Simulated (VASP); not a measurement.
# TiSi (CsCl type) (Pm-3m) in VASP: further runs, part 2 of 2

VASP 6.6.1. Earlier steps stand in the parts before.

## 3. Single point, PBE (7.55 Å³/atom)

This run uses another cell than the first one, of 7.55 Å³/atom.

INCAR

```
SYSTEM = TiSi
PREC = Accurate
ENCUT = 500
EDIFF = 1E-6
ISMEAR = -1
SIGMA = 0.05
LREAL = .False.
LASPH = .True.
NELM = 120
ALGO = Normal
ISIF = 2
LWAVE = .False.
LCHARG = .False.
GGA = PE
NBANDS = 15
GGA_COMPAT = .False.
```

KPOINTS

```
Automatic mesh
0
Gamma
  14 14 14
  0 0 0
```

POSCAR

```
TiSi
1.0
    2.4717677740      0.0000000000      0.0000000000
    0.0000000000      2.4717677740      0.0000000000
    0.0000000000      0.0000000000      2.4717677740
Ti Si
1 1
Direct
    0.0000000000      0.0000000000      0.0000000000
    0.5000000000      0.5000000000      0.5000000000
```

Potentials or basis: VASP PAW PBE potentials, release 64 (Ti_sv, Si).

Started as:

```
> cat potpaw_PBE.64/Ti_sv/POTCAR potpaw_PBE.64/Si/POTCAR > POTCAR
> mpirun -np 1 vasp_std > vasp.out
```

OUTCAR:

```text
SYSTEM = TiSi
   PREC = Accurate
   ENCUT = 500
   EDIFF = 1E-6
   ISMEAR = -1
   LREAL = .False.
   LASPH = .True.
   NELM = 120
   ISIF = 2
   GGA = PE

 ion  position               nearest neighbor table
   1  0.000  0.000  0.000-   2 2.14   2 2.14   2 2.14   2 2.14   2 2.14   2 2.14   2 2.14   2 2.14

   2  0.500  0.500  0.500-   1 2.14   1 2.14   1 2.14   1 2.14   1 2.14   1 2.14   1 2.14   1 2.14

  LATTYP: Found a simple cubic cell.
 ALAT       =     2.4717677740

  Lattice vectors:

 A1 = (   2.4717677740,   0.0000000000,   0.0000000000)
 A2 = (   0.0000000000,   2.4717677740,   0.0000000000)
 A3 = (   0.0000000000,   0.0000000000,   2.4717677740)

Analysis of symmetry for initial positions (statically):
=====================================================================
 Subroutine PRICEL returns:
 Original cell was already a primitive cell.

 Routine SETGRP: Setting up the symmetry group for a
 simple cubic supercell.

 Subroutine GETGRP returns: Found 48 space group operations
 (whereof 48 operations were pure point group operations)
 out of a pool of 48 trial point group operations.

The static configuration has the point symmetry O_h .

[... 166 lines left out ...]
 k-point     1 :       0.0000    0.0000    0.0000
  band No.  band energies     occupation
      1     -35.2273      2.00000
      2     -10.8137      2.00000
      3     -10.8137      2.00000
      4     -10.8137      2.00000
      5       5.6064      2.00000
      6      15.5269      2.00000
      7      15.5269      2.00000
      8      24.3198      0.00000
      9      24.3198      0.00000
     10      24.3198      0.00000
     11      27.0851      0.00000
     12      27.0851      0.00000
     13      27.0851      0.00000
     14      33.4604      0.00000
[... 401 lines left out ...]
      2     -12.4821      2.00000
      3     -11.4545      2.00000
      4     -10.5591      2.00000
      5       9.9534      2.00000
      6      14.3087      2.00000
      7      17.2699      2.00000
      8      19.5819      2.00000
      9      20.5257      1.22681
     10      22.8198      0.00000
     11      26.7028      0.00000
     12      29.9566      0.00000
     13      30.4234      0.00000
     14      34.1431      0.00000
     15      36.8795      0.00000

 [... further k-points ...]
[... 5 lines left out ...]
  --------------------------------------------------------------------------------------
  -------------------------------------------------------------------------------------
  Total       30.5117098     30.5117098     30.5117098      0.0000000      0.0000000      0.0000000
  in kB     3237.0852011   3237.0852011   3237.0852011      0.0000000      0.0000000      0.0000000
  external PRESSURE =    3237.0852011 kB  Pullay stress =       0.0000000 kB

 VOLUME and BASIS-vectors are now :
 -----------------------------------------------------------------------------
  energy-cutoff  :      500.00
  volume of cell :       15.10
      direct lattice vectors                 reciprocal lattice vectors
     2.471767774  0.000000000  0.000000000     0.404568751  0.000000000  0.000000000
     0.000000000  2.471767774  0.000000000     0.000000000  0.404568751  0.000000000
     0.000000000  0.000000000  2.471767774     0.000000000  0.000000000  0.404568751

 POSITION                                       TOTAL-FORCE (eV/Angst)
 -----------------------------------------------------------------------------------
      0.00000      0.00000      0.00000         0.000000      0.000000      0.000000
      1.23588      1.23588      1.23588         0.000000      0.000000      0.000000
 -----------------------------------------------------------------------------------
    total drift:                               -0.000000     -0.000000     -0.000000

  FREE ENERGIE OF THE ION-ELECTRON SYSTEM (eV)
  ---------------------------------------------------
  free  energy   TOTEN  =        -5.1025607966 eV

  energy  without entropy=       -5.0921248716  energy(sigma->0) =       -5.09734283
```

OSZICAR:

```text
N       E                     dE             d eps       ncg     rms          rms(c)
DAV:   1     0.117092150065E+03    0.11709E+03   -0.75295E+03  3659   0.130E+03
DAV:   2    -0.541142049177E+00   -0.11763E+03   -0.11092E+03  3803   0.322E+02
DAV:   3    -0.515660082408E+01   -0.46155E+01   -0.44961E+01  4469   0.626E+01
DAV:   4    -0.528606520342E+01   -0.12946E+00   -0.12890E+00  4281   0.951E+00
DAV:   5    -0.528968782376E+01   -0.36226E-02   -0.36225E-02  4453   0.141E+00    0.346E+01
DAV:   6    -0.490385561493E+01    0.38583E+00   -0.14105E+00  4638   0.189E+01    0.158E+01
DAV:   7    -0.503109966158E+01   -0.12724E+00   -0.25402E-01  4902   0.346E+00    0.661E+00
DAV:   8    -0.510250604393E+01   -0.71406E-01   -0.16829E-01  4880   0.293E+00    0.114E+00
DAV:   9    -0.510216392604E+01    0.34212E-03   -0.12115E-02  4120   0.916E-01    0.248E-01
DAV:  10    -0.510255233007E+01   -0.38840E-03   -0.15089E-03  3887   0.369E-01    0.592E-02
DAV:  11    -0.510255770910E+01   -0.53790E-05   -0.11900E-04  4349   0.932E-02    0.448E-02
DAV:  12    -0.510256109547E+01   -0.33864E-05   -0.32709E-05  3859   0.587E-02    0.467E-03
DAV:  13    -0.510256079657E+01    0.29890E-06   -0.54031E-07  3282   0.666E-03
   1 F= -.51025608E+01 E0= -.50973428E+01  d E =-.104359E-01
```

Run time: 39 s. Hardware: 1 thread of Intel Xeon 8481C, shared host; peak memory 0.14 GiB.

What came out:

* Free energy: -5.1026 eV
* Pressure: 323.7 GPa
* Band gap on the k mesh: zero (bands 8 and 9 overlap by 4.77 eV)

Caveat: the cell stands under pressure.

## 4. Relaxation of cell and atoms, PBE

This run uses another cell than the first one, of 12.82 Å³/atom.

INCAR

```
SYSTEM = TiSi
ALGO     = Normal         ! electronic algorithm
EDIFF    = 1E-7           ! SCF threshold, eV
EDIFFG   = -0.005         ! ionic threshold
ENCUT    = 500            ! plane-wave cutoff, eV
GGA      = PE             ! functional
GGA_COMPAT= .FALSE.      
IBRION   = 2              ! ionic algorithm
ISIF     = 3              ! what is computed and relaxed
ISMEAR   = -1             ! smearing method
LASPH    = .TRUE.         ! aspherical terms in the spheres
LCHARG   = .FALSE.        ! write CHGCAR
LREAL    = .FALSE.        ! projectors in reciprocal space
LWAVE    = .FALSE.        ! write WAVECAR
NELM     = 120            ! most SCF steps
NELMIN   = 4            
NSW      = 60             ! ionic steps
PREC     = Accurate       ! precision mode
SIGMA    = 0.05           ! smearing width, eV
```

KPOINTS

```
k-points
0
G
  14 14 14
  0 0 0
```

POSCAR

```
TiSi
1.0
    2.9490149925      0.0000000000      0.0000000000
    0.0000000000      2.9490149925      0.0000000000
    0.0000000000      0.0000000000      2.9490149925
Ti Si
1 1
Direct
    0.0000000000      0.0000000000      0.0000000000
    0.5000000000      0.5000000000      0.5000000000
```

Started as:

```
> cat potpaw_PBE.64/Ti_sv/POTCAR potpaw_PBE.64/Si/POTCAR > POTCAR
> mpirun -np 1 vasp_std > vasp.out
```

Run time: 2.6 min. Hardware: 1 thread of Intel Xeon (Emerald Rapids), shared host; peak memory 0.17 GiB.

Results (log left out):

```yaml
Free_energy: -13.8082 eV
Relaxed_volume: 15.07 Å³/atom
Relaxed_cell: a = 3.112 Å, b = 3.112 Å, c = 3.112 Å, α = 90.00°, β = 90.00°, γ = 90.00°
Space_group_after_relaxing_to_0.1_Å: Pm-3m (No. 221)
Energy_gained_by_relaxing: 171.8 meV/atom
Ionic_steps: 4
Pressure_after_relaxing: 0.0 GPa
Band_gap_on_the_k_mesh: zero (bands 8 and 9 overlap by 2.37 eV)
```

The path:
| step | energy change (eV) | largest force (eV/Å) | pressure (GPa) | volume (Å³) |
| --- | --- | --- | --- | --- |
| 1 | 0.0000 | 0.0000 | 27.69 | 25.65 |
| 2 | -0.1237 | 0.0000 | -13.51 | 34.78 |
| 3 | -0.3434 | 0.0000 | -0.35 | 30.24 |
| 4 | -0.3435 | 0.0000 | 0.05 | 30.14 |

Final structure:
```
Ti Si
1.0
     3.11214    0.00000    0.00000
     0.00000    3.11214    0.00000
     0.00000    0.00000    3.11214
Ti Si
1 1
Direct
  0.00000 0.00000 0.00000
  0.50000 0.50000 0.50000
```

Levels at points of the mesh, in eV from the Fermi level:
| k point | band 5 | band 6 | band 7 | band 8 | band 9 | band 10 | band 11 | band 12 |
| --- | --- | --- | --- | --- | --- | --- | --- | --- |
| (0.00, 0.00, 0.00) | -11.28 | -1.54 | -1.54 | 2.01 | 2.01 | 2.01 | 2.47 | 2.47 |
| (0.50, 0.00, 0.00) | -8.48 | -6.20 | -0.49 | -0.36 | -0.36 | 2.27 | 3.18 | 7.43 |
| (0.50, 0.50, 0.00) | -7.42 | -3.43 | -3.43 | -1.52 | 0.76 | 0.76 | 3.07 | 3.74 |
| (0.50, 0.50, 0.50) | -4.24 | -4.24 | -4.24 | -3.56 | 2.93 | 2.93 | 2.93 | 3.14 |

Caveat: the volume moved by over 15 % at a fixed basis, so the end points are rough.

## 5. Single point, PBE (9.06 Å³/atom)

This run uses another cell than the first one, of 9.06 Å³/atom.

INCAR

```
PREC = Accurate ; ENCUT = 500
EDIFF = 1E-6 ; ISMEAR = -1
SIGMA = 0.05 ; LREAL = False
LASPH = True ; NELM = 120
ALGO = Normal ; ISIF = 2
LWAVE = False ; LCHARG = False
GGA = PE ; NBANDS = 15
GGA_COMPAT = False
```

KPOINTS

```
regular mesh
0
Gamma
  14 14 14
```

POSCAR

```
TiSi
1.0
    2.6266452060      0.0000000000      0.0000000000
    0.0000000000      2.6266452060      0.0000000000
    0.0000000000      0.0000000000      2.6266452060
Ti Si
1 1
Direct
    0.0000000000      0.0000000000      0.0000000000
    0.5000000000      0.5000000000      0.5000000000
```

Started as:

```
> cat potpaw_PBE.64/Ti_sv/POTCAR potpaw_PBE.64/Si/POTCAR > POTCAR
> mpirun -np 1 vasp_std > vasp.out
```

It took 42 s on 1 thread of Intel Xeon 8481C, shared host; peak memory 0.14 GiB.

It converged, with:

```yaml
Free_energy: -9.5937 eV
Pressure: 169.5 GPa
Band_gap_on_the_k_mesh: zero (bands 8 and 9 overlap by 4.09 eV)
```

Levels at points of the mesh, in eV from the Fermi level:
```
           k point  band 4  band 5  band 6  band 7  band 8  band 9  band 10  band 11  band 12  band 13
(0.00, 0.00, 0.00)  -31.64  -14.21   -3.78   -3.78    3.33    3.33     3.33     4.93     4.93     4.93
(0.50, 0.00, 0.00)  -31.52   -9.09   -8.45   -1.58   -0.76   -0.76     3.98     5.37     6.01    11.98
(0.50, 0.50, 0.00)  -31.40   -9.79   -3.72   -3.72   -2.64    0.58     0.58     5.68     8.66     8.95
(0.50, 0.50, 0.50)  -32.44   -7.10   -7.10   -7.10   -1.06    5.01     5.01     5.01     5.85     5.85
```

Caveat: the cell stands under pressure.

## 6. The runs side by side

```csv
task,cell,gap on the mesh (eV),pressure (GPa)
single point,"a = 3.114 Å, 2 atoms",none,-0.1
single point,"a = 2.472 Å, 2 atoms",none,323.7
relaxation of cell and atoms,"relaxed from a = 2.949 Å, 2 atoms",none,0.0
single point,"a = 2.627 Å, 2 atoms",none,169.5
```

Alike in all rows: level PBE; potentials or basis VASP PAW PBE potentials, release 64 (Ti_sv, Si); no spin polarisation; k mesh 14 × 14 × 14; cutoff (eV) 500; smearing fermi-dirac 0.05 eV.

Caveats: the cell stands under pressure (at least some runs); the volume moved by over 15 % at a fixed basis, so the end points are rough (at least some runs).

Absolute energies hang on the potentials; compare differences alone.
